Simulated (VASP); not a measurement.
# W3S in VASP: further runs

Runs on W3S. Level: PBE. Tasks: relaxation of the atoms.

Everything below comes from runs of VASP 6.6.1. Logs are shortened: lines on timing, memory, paths and dates and some standing lists are left out, and cuts for length are marked.

**1. The cell of the first run**

The cell holds a slab with vacuum, 4 atoms: a = 2.855 Å, b = 2.855 Å, c = 20.197 Å, α = 90.00°, β = 90.00°, γ = 120.00°.

**2. Relaxation of the atoms, PBE**

Contents of INCAR:

```
PREC = Accurate
ENCUT = 520
EDIFF = 1E-6
ISMEAR = 0
SIGMA = 0.1
LREAL = F
LASPH = T
NELM = 60
ALGO = Normal
ISIF = 2
LWAVE = F
LCHARG = F
LDIPOL = T
IDIPOL = 3
DIPOL = 0.5 0.5 0.377
GGA = PE
IBRION = 2
NSW = 36
EDIFFG = -0.025
```

Contents of KPOINTS:

```
regular mesh
0
Gamma
  9 9 1
```

Contents of POSCAR:

```
W3S
1.0
    2.8545944806      0.0000000000      0.0000000000
   -1.4272972403      2.4721513377      0.0000000000
    0.0000000000      0.0000000000     20.1971108355
W S
3 1
Selective dynamics
Direct
    0.6666666667      0.3333333333      0.1980481284  F F F
    0.3333333333      0.6666666667      0.3143337982  F F F
    0.0000000000      0.0000000000      0.4306116309  F F F
    0.0000000000      0.0000000000      0.5633038769  F F T
```

Potentials or basis: VASP PAW PBE potentials, release 64 (W_sv, S).

Launch:

```bash
$ cat potpaw_PBE.64/W_sv/POTCAR potpaw_PBE.64/S/POTCAR > POTCAR
$ mpirun -np 1 vasp_std > vasp.out
```

OUTCAR:

```text
PREC = Accurate
   ENCUT = 520
   EDIFF = 1E-6
   ISMEAR = 0
   LREAL = F
   LASPH = T
   NELM = 60
   ISIF = 2
   GGA = PE
   IBRION = 2
   NSW = 36
   EDIFFG = -0.025

 ion  position               nearest neighbor table
   1  0.667  0.333  0.198-   2 2.87   2 2.87   2 2.87
   2  0.333  0.667  0.314-   3 2.87   3 2.87   3 2.87   1 2.87   1 2.87   1 2.87
   3  0.000  0.000  0.431-   4 2.68   2 2.87   2 2.87   2 2.87
   4  0.000  0.000  0.563-   3 2.68

  LATTYP: Found a hexagonal cell.
 ALAT       =     2.8545944806
 C/A-ratio  =     7.0752994770

  Lattice vectors:

 A1 = (   2.8545944806,   0.0000000000,   0.0000000000)
 A2 = (  -1.4272972403,   2.4721513377,   0.0000000000)
 A3 = (   0.0000000000,   0.0000000000,  20.1971108355)

Analysis of symmetry for initial positions (statically):
=====================================================================
 Subroutine PRICEL returns:
 Original cell was already a primitive cell.

 Routine SETGRP: Setting up the symmetry group for a
 hexagonal supercell.

 Subroutine GETGRP returns: Found  6 space group operations
 (whereof  6 operations were pure point group operations)
 out of a pool of 24 trial point group operations.

The static configuration has the point symmetry C_3v.

Analysis of symmetry for dynamics (positions and initial velocities):
=====================================================================
 Subroutine PRICEL returns:
 Original cell was already a primitive cell.

 Routine SETGRP: Setting up the symmetry group for a
 hexagonal supercell.

 Subroutine GETGRP returns: Found  6 space group operations
 (whereof  6 operations were pure point group operations)
 out of a pool of 24 trial point group operations.

The dynamic configuration has the point symmetry C_3v.

Analysis of constrained symmetry for selective dynamics:
=====================================================================
 Subroutine PRICEL returns:
 Original cell was already a primitive cell.

 Routine SETGRP: Setting up the symmetry group for a
 hexagonal supercell.

 Subroutine GETGRP returns: Found  6 space group operations
 (whereof  6 operations were pure point group operations)
 out of a pool of 24 trial point group operations.

[... 134 lines left out ...]

 Free energy of the ion-electron system (eV)
  ---------------------------------------------------
  ext. energy  EPLUGINS =         0.00000000
  ---------------------------------------------------
  free energy    TOTEN  =       -39.11519411 eV

  energy without entropy =      -39.08181604  energy(sigma->0) =      -39.09850508

------------------------ aborting loop because EDIFF is reached ----------------------------------------

  FORCE on cell =-STRESS in cart. coord.  units (eV):
  Direction    XX          YY          ZZ          XY          YZ          ZX
  --------------------------------------------------------------------------------------
  -------------------------------------------------------------------------------------
  Total       -6.5505428     -6.5505428     -3.0641312      0.0000000     -0.0000000     -0.0000000
  in kB      -73.6341280    -73.6341280    -34.4436540      0.0000000     -0.0000000     -0.0000000
  external PRESSURE =     -60.5706367 kB  Pullay stress =       0.0000000 kB
[... 171 lines left out ...]
  FREE ENERGIE OF THE ION-ELECTRON SYSTEM (eV)
  ---------------------------------------------------
  free  energy   TOTEN  =       -39.4544513628 eV

  energy  without entropy=      -39.4262317201  energy(sigma->0) =      -39.44034154

 dipolmoment           0.000000      0.000000     -0.051690 electrons x Angstroem

--------------------------------------- Ionic step        6  -------------------------------------------

 number of electron      48.0000001 magnetization

------------------------ aborting loop because EDIFF is reached ----------------------------------------

 vacuum level on the upper side and lower side of the slab       (xc-potential included)         0.091        -0.108

  FORCE on cell =-STRESS in cart. coord.  units (eV):
  Direction    XX          YY          ZZ          XY          YZ          ZX
  --------------------------------------------------------------------------------------
  -------------------------------------------------------------------------------------
  Total       -3.4005966     -3.4005966      0.8979365      0.0000000      0.0000000      0.0000000
  in kB      -38.2258349    -38.2258349     10.0936323      0.0000000      0.0000000      0.0000000
  external PRESSURE =     -22.1193458 kB  Pullay stress =       0.0000000 kB
[... 101 lines left out ...]
--------------------------------------- Ionic step        9  -------------------------------------------

 number of electron      48.0000001 magnetization

 dipolmoment           0.000000      0.000000      0.009265 electrons x Angstroem

 Free energy of the ion-electron system (eV)
  ---------------------------------------------------
  ext. energy  EPLUGINS =         0.00000000
  ---------------------------------------------------
  free energy    TOTEN  =       -39.47088425 eV

  energy without entropy =      -39.44545340  energy(sigma->0) =      -39.45816883

 E-fermi :   1.6988     XC(G=0):  -6.7655

 val. band max:        1.6862021410   @ k =   0.0000   0.0000   0.0000
 cond. band min:       1.7049551455   @ k =   0.1111  -0.0000   0.0000
 fundamental gap:      0.0187530045
 Fermi energy:         1.6988210679

 k-point     1 :       0.0000    0.0000    0.0000
  band No.  band energies     occupation
      1     -72.0986      2.00000
      2     -72.0813      2.00000
      3     -71.9857      2.00000
      4     -36.7452      2.00000
      5     -36.4328      2.00000
      6     -35.9679      2.00000
[... 361 lines left out ...]
     27       3.1860      0.00000
     28       3.3555      0.00000

------------------------ aborting loop because EDIFF is reached ----------------------------------------

 vacuum level on the upper side and lower side of the slab       (xc-potential included)        -0.057        -0.340

  FORCE on cell =-STRESS in cart. coord.  units (eV):
  Direction    XX          YY          ZZ          XY          YZ          ZX
  --------------------------------------------------------------------------------------
  -------------------------------------------------------------------------------------
  Total       -3.6380164     -3.6380164      0.0360699      0.0000000      0.0000000     -0.0000000
  in kB      -40.8946517    -40.8946517      0.4054590      0.0000000      0.0000000     -0.0000000
  external PRESSURE =     -27.1279481 kB  Pullay stress =       0.0000000 kB
[... 19 lines left out ...]
  FREE ENERGIE OF THE ION-ELECTRON SYSTEM (eV)
  ---------------------------------------------------
  free  energy   TOTEN  =       -39.4708842452 eV

  energy  without entropy=      -39.4454534048  energy(sigma->0) =      -39.45816883

 reached required accuracy - stopping structural energy minimisation

 vacuum level on the upper side and lower side of the slab         6.855         6.562
```

OSZICAR:

```text
N       E                     dE             d eps       ncg     rms          rms(c)
DAV:   1     0.531095359838E+03    0.53110E+03   -0.29784E+04   808   0.166E+03
DAV:   2    -0.174335464872E+02   -0.54853E+03   -0.54080E+03   796   0.483E+02
DAV:   3    -0.402788382504E+02   -0.22845E+02   -0.21629E+02   812   0.950E+01
DAV:   4    -0.413426034447E+02   -0.10638E+01   -0.10267E+01   896   0.181E+01
[... 151 lines left out ...]
DAV:   3    -0.394716500759E+02   -0.74991E-03   -0.34172E-03  1036   0.381E-01    0.137E-01
DAV:   4    -0.394708893470E+02    0.76073E-03   -0.26197E-03  1072   0.356E-01    0.190E-02
DAV:   5    -0.394708883890E+02    0.95801E-06   -0.73279E-05   892   0.806E-02    0.162E-02
DAV:   6    -0.394708848987E+02    0.34904E-05   -0.26392E-05   784   0.375E-02    0.735E-03
DAV:   7    -0.394708842452E+02    0.65344E-06   -0.68691E-06   760   0.185E-02
   9 F= -.39470884E+02 E0= -.39458169E+02  d E =-.416655E-04
```

It took 8 min on 1 thread of Intel Xeon Platinum 8259CL at 2.50GHz (Skylake/Cascade Lake), shared host; peak memory 0.3 GiB.

What came out:

```yaml
Free_energy: -39.4709 eV
Energy_gained_by_relaxing: 88.9 meV/atom
Ionic_steps: 9
Band_gap_on_the_k_mesh: zero (bands 24 and 25 overlap by 0.85 eV)
```

The path:
| step | energy change (eV) | largest force on free atoms (eV/Å) | pressure (GPa) |
| --- | --- | --- | --- |
| 1 | 0.0000 | 1.3561 | -6.06 |
| 2 | -0.0856 | 1.2587 | -5.70 |
| 3 | -0.2982 | 0.8370 | -4.18 |
| 4 | 0.1364 | 4.7352 | 3.86 |
| 5 | -0.3393 | 0.5254 | -3.53 |
| 6 | -0.3504 | 0.3481 | -2.21 |
| 7 | -0.3556 | 0.0499 | -2.78 |
| 8 | -0.3556 | 0.0319 | -2.67 |
| 9 | -0.3557 | 0.0015 | -2.71 |

Final structure:
```xyz
4
Lattice="2.8546 0.0000 0.0000 -1.4273 2.4722 0.0000 0.0000 0.0000 20.1971" Properties=species:S:1:pos:R:3 pbc="T T T"
W     1.4273    0.8241    4.0000
W     0.0000    1.6481    6.3486
W     0.0000    0.0000    8.6971
S     0.0000    0.0000   10.9982
```

Caveat: spin-orbit coupling is left out, which moves the levels of the heavy elements.

**3. Relaxation of the atoms, PBE**

Contents of INCAR:

```
PREC = Accurate ; ENCUT = 520
EDIFF = 1E-7 ; ISMEAR = 0
SIGMA = 0.1 ; LREAL = F
LASPH = T ; NELM = 100
ALGO = Normal ; ISIF = 2
LWAVE = F ; LCHARG = F
LDIPOL = T ; IDIPOL = 3
DIPOL = 0.5 0.5 0.364 ; GGA = PE
IBRION = 2 ; NSW = 36
EDIFFG = -0.025
```

KPOINTS is that of step 2.

Edit POSCAR of step 2 so:

```diff
@@ -12,2 +12,2 @@
     0.0000000000      0.0000000000      0.4306116309  F F F
-    0.0000000000      0.0000000000      0.5633038769  F F T
+    0.3333333333      0.6666666667      0.5137615359  F F T
```

Potentials or basis: VASP PAW PBE potentials, release 64 (W_sv, S).

Launch:

```bash
$ cat potpaw_PBE.64/W_sv/POTCAR potpaw_PBE.64/S/POTCAR > POTCAR
$ mpirun -np 1 vasp_std > vasp.out
```

It took 3.2 min on 1 thread of Intel Xeon Platinum 8259CL at 2.50GHz (Skylake/Cascade Lake), shared host; peak memory 0.3 GiB.

Results (log left out):

```yaml
Free_energy: -41.2687 eV
Energy_gained_by_relaxing: 2.3 meV/atom
Ionic_steps: 3
Band_gap_on_the_k_mesh: zero (bands 24 and 25 overlap by 0.46 eV)
```

The path:
| step | energy change (eV) | largest force on free atoms (eV/Å) | pressure (GPa) |
| --- | --- | --- | --- |
| 1 | 0.0000 | 0.6053 | 2.35 |
| 2 | -0.0092 | 0.0365 | 1.68 |
| 3 | -0.0093 | 0.0005 | 1.63 |

Final structure:
```xyz
4
Lattice="2.8546 0.0000 0.0000 -1.4273 2.4722 0.0000 0.0000 0.0000 20.1971" Properties=species:S:1:pos:R:3 pbc="T T T"
W     1.4273    0.8241    4.0000
W     0.0000    1.6481    6.3486
W     0.0000    0.0000    8.6971
S     0.0000    1.6481   10.4077
```

Levels at points of the mesh, in eV from the Fermi level:
```tsv
k point	band 20	band 21	band 22	band 23	band 24	band 25	band 26	band 27	band 28
(0.00, 0.00, 0.00)	-1.50	-1.10	-0.44	-0.44	-0.09	-0.09	0.17	0.87	0.87
```

Caveat: spin-orbit coupling is left out, which moves the levels of the heavy elements.
